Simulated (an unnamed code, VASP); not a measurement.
**C in VASP and in the unnamed code**

```xyz
4
Lattice="2.4648 0.0000 0.0000 -1.2324 2.1345 0.0000 0.0000 0.0000 6.7411" Properties=species:S:1:pos:R:3 pbc="T T T"
C     0.0000    0.0000    5.0558
C     0.0000    0.0000    1.6853
C     0.0000    1.4230    5.0558
C     1.2324    0.7115    1.6853
```

Alike in both runs: functional PBE; dispersion D3(BJ); k mesh 21 × 21 × 6; occupations gaussian, width 0.1 eV; no spin polarisation.

The unnamed code relaxed the structure, and its values are those at the end. VASP's run is a single point on that final structure, the one shown.

```csv
,VASP,unnamed code
version,VASP 6.6.1,unnamed code
potentials or method,"VASP PAW PBE potentials, release 64 (C), cutoff 600 eV","scalar-relativistic, all-electron LAPW"
```

|  | VASP | unnamed code | unnamed code less VASP |
| --- | --- | --- | --- |
| gap on the k mesh at the Fermi level (eV) | none | none | - |
| pressure (GPa) | 0.1 | 0.0 | -0.08 |

A gap of «none» marks a metal or a gap that the smearing closes. The unnamed code ran all-electron here, and VASP with PAW potentials.

How long it took:

|  | VASP | unnamed code |
| --- | --- | --- |
| wall time | not given | 291 s |
| run on | 1 core | 1 thread |
| processor | Intel Xeon 8259CL | Intel Xeon Platinum 8259CL (Skylake/Cascade Lake) |
| launch command | `mpirun -np 1 vasp_std > vasp.out` | `dft run input.yaml --threads 1 --pin off --max-ram 3072MiB --backend cpu --events-out ev --progress --plain --runs-dir out` |

Each run was timed once on a shared host, so it is rough. The unnamed code's time covers its whole relaxation, of 5 steps. The unnamed code was a development build.
